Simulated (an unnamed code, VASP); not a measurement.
## One calculation of MoS2, two programs

```xyz
3
Lattice="3.1169 0.0000 0.0000 -1.5584 2.6993 0.0000 0.0000 0.0000 25.0498" Properties=species:S:1:pos:R:3 pbc="T T T"
S     1.5584    0.8998   13.7877
S     1.5584    0.8998   17.0090
Mo    0.0000    1.7995   15.4655
```

Alike in both runs: task single point; functional PBEsol; dispersion D3(BJ); k mesh 12 × 12 × 1; occupations gaussian, width 0.04 eV; no spin polarisation.

|  | VASP | unnamed code |
| --- | --- | --- |
| version | VASP 6.6.1 | unnamed code |
| potentials or method | VASP PAW PBE potentials, release 64 (S, Mo_sv), cutoff 400 eV | scalar-relativistic, plane waves, PAW |
| valence electrons in the cell | 26 | 26 |

|  | VASP | unnamed code | unnamed code less VASP |
| --- | --- | --- | --- |
| gap on the k mesh at the Fermi level (eV) | 1.70 | 1.70 | -0.003 |
| least direct gap on the mesh (eV) | 1.98 | 1.97 | -0.005 |
| rms of the force components (eV/Å) | 0.865 | 0.865 | +0.0009 |

VASP's potentials were made for PBE, not for PBEsol, and the unnamed code warns of the same on its side.

Run times:

- unnamed code: 2.1 s of wall time on 4 threads of an Intel Xeon 6975P-C (Granite Rapids), started by `dft run input.yaml --threads 4 --pin off --max-ram 10240MiB --backend cpu --events-out ev --progress --plain --runs-dir out`.

Each run was timed once on a host shared with other jobs, which can slow it. A time includes anything else that the run computed. The unnamed code was a development build. These times show the scale of the cost.
